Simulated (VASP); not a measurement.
Input of a VASP 6.6.1 run:

The input POSCAR:

```
Nb
1.0
    1.4440300000      2.4920280000      0.0032810000
   -1.4547360000      2.4982100000     -0.0037250000
    0.0109610000     -0.0004010000      4.5423040000
Nb
2
Direct
    0.4013180000      0.2983990000      0.2513400000
    0.6256640000      0.7024440000      0.7471650000
```

INCAR.step1

```
PREC = Accurate
ENCUT = 550
ISMEAR = -1
SIGMA = 0.0107
LREAL = F
LASPH = T
NELM = 120
NBANDS = 20
GGA = PE
ALGO = Normal
EDIFF = 1E-5
LWAVE = T
LCHARG = F
GGA_COMPAT = F
```

The input INCAR.step2:

```
PREC = Accurate
ENCUT = 550
EDIFF = 1E-6
ISMEAR = -1
SIGMA = 0.0107
LREAL = F
LASPH = T
NELM = 120
ALGO = Normal
ISIF = 2
LWAVE = F
LCHARG = F
METAGGA = R2SCAN
LMIXTAU = T
NBANDS = 20
ISTART = 1
GGA_COMPAT = F
```

Contents of KPOINTS:

```
Automatic mesh
0
Gamma
  7 7 4
  0 0.5 0
```

Potentials or basis: VASP PAW PBE potentials, release 64 (Nb_sv).

Run with:

```sh
$ cat potpaw_PBE.64/Nb_sv/POTCAR > POTCAR
$ cp INCAR.step1 INCAR
$ mpirun -np 1 vasp_std > vasp.out
$ cp INCAR.step2 INCAR
$ mpirun -np 1 vasp_std > vasp.out
```

(1) What does it give for the pressure?

(2) What does it give for the band gap on the k mesh?

Answers

(1) 24.5 GPa.

(2) zero (bands 13 and 14 overlap by 3.22 eV).

Caveat: the stress differs along the axes, from 19 to 29 GPa; the PAW data sets were made with another functional, which shifts forces and pressure a little.

Time and hardware: the r2SCAN single point behind this (2 atoms in its input) needed 4.8 min (wall time) on one MPI rank of Intel Xeon 8481C. The host was shared with other jobs.
